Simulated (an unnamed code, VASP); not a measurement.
One calculation of VPt3, two programs

```
V Pt
1.0
     3.87000    0.00000    0.00000
     0.00000    3.87000    0.00000
     0.00000    0.00000    7.74000
V Pt
2 6
Direct
  0.00000 0.00000 0.00000
  0.00000 0.00000 0.50000
  0.00000 0.50000 0.25000
  0.50000 0.00000 0.25000
  0.50000 0.50000 0.00000
  0.00000 0.50000 0.75000
  0.50000 0.00000 0.75000
  0.50000 0.50000 0.50000
```

Alike in both runs: task single point; functional LDA; k mesh 7 × 7 × 4; occupations fermi-dirac, width 0.05 eV; collinear spin.

|  | VASP | unnamed code |
| --- | --- | --- |
| version | VASP 6.6.1 | unnamed code |
| potentials or method | VASP PAW LDA potentials, release 64 (V_sv, Pt), cutoff 500 eV | plane waves, PAW |
| valence electrons in the cell | 86 | 134 |

The unnamed code gave:

```
gap on the k mesh at the Fermi level (eV)                     : none
net moment per atom (μB)                                      : 0.32
size of the moment on the site where the two differ most (μB) : 1.31
```

Problem. Estimate VASP's values.

Solution. gap on the k mesh at the Fermi level (eV): none; net moment per atom (μB): 0.00; size of the moment on the site where the two differ most (μB): 0.00.

The net moments are unlike, so the other rows may belong to different states. LDA's correlation is that of Perdew and Zunger in VASP and of Perdew and Wang (1992) in the unnamed code. Site moments also hang on the region over which each program counts them. A gap of «none» marks a metal or a gap that the smearing closes. VASP's potentials hold 86 valence electrons a cell and the unnamed code's 134, so a difference there can come from the potentials and not from the codes. The unnamed code's warnings: look outside group, seeded moment not kept, stability check not made.

Neither program's run includes spin-orbit coupling.
